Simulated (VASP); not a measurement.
Slab: Te2Pd, a slab with vacuum.

```xyz
3
Lattice="3.9876 0.0000 0.0000 -1.9938 3.4534 0.0000 0.0000 0.0000 30.6185" Properties=species:S:1:pos:R:3 pbc="T T T"
Pd    0.0000    0.0000    9.0000
Te    0.0000    2.3022   10.3909
Te    1.9938    1.1511    7.6091
```

Base run:

```yaml
Program: VASP 6.6.1
Functional: r2SCAN
Potentials_or_basis: VASP PAW PBE potentials, release 64 (Pd, Te)
Cutoff: 440 eV
k_mesh: 6 × 6 × 1
Occupations: gaussian, width 0.01 eV
Spin: no spin polarisation
```

Its results: band gap on the k mesh 0.58 eV, indirect (least direct gap 0.96 eV); largest force 0.006 eV/Å.

The run is repeated on the same cell with these changes: functional from r2SCAN to PBE; cutoff from 440 eV to 400 eV; further incar settings from ALGO = Normal; EDIFF = 1e-06; NBANDS = 18 to ALGO = Normal; EDIFF = 1e-06; NBANDS = 18; NELMDL = -8. What comes out?

Band gap on the k mesh 0.43 eV, indirect (least direct gap 0.84 eV); largest force 0.074 eV/Å.

Caveats: spin-orbit coupling is left out, which moves the levels of the heavy elements; the PAW data sets were made with another functional, which shifts forces and pressure a little (some runs).

A k mesh can miss the band edges.

Wall time of the runs with 3 atoms in the input: PBE single point, 48 s; r2SCAN single point, 3.7 min. They ran on one MPI rank of AMD EPYC 9R45 (Zen 5). Launch command: `mpirun -np 1 vasp_std > vasp.out`. This isn't a like-for-like benchmark. The hosts were shared with other jobs.
